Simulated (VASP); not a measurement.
Runs of VASP 6.6.1 on TiAl3F. The structure is that of space group Pm-3m (No. 221), or close to it. The cells are those of the table. The cell was generated, and may not be a known phase.

```tsv
task	cell	k mesh	cutoff (eV)	gap on the mesh (eV)	pressure (GPa)	moment (μB)
single point	a = 4.119 Å, 5 atoms	4 × 4 × 4	520	none	55.2	(b)
single point	a = 5.151 Å, 5 atoms	8 × 8 × 8	520	none	(a)	3.98
single point	a = 5.141 Å, 5 atoms	4 × 4 × 4	520	none	0.2	4.29
relaxation of cell and atoms	relaxed from a = 4.119 Å, 5 atoms	4 × 4 × 4	600	none	0.1	4.34
```

Alike in all rows: level PBE; potentials or basis VASP PAW PBE potentials, release 64 (Ti_sv, Al, F); spin collinear; smearing gaussian 0.1 eV.

Fill in the values left out.

(a) 0.0; (b) 1.62.

Caveats: some runs use coarse meshes.

A gap of «none» marks levels without a gap at the run's occupations.

Wall-clock times with 5 atoms in the input: PBE single point (3 runs), 18 s to 2.5 min each; PBE cell relaxation, 2.1 min. They ran on one MPI rank of Intel Xeon 6975P-C (Granite Rapids). This isn't a like-for-like benchmark. The hosts were shared with other jobs, which can slow a run.
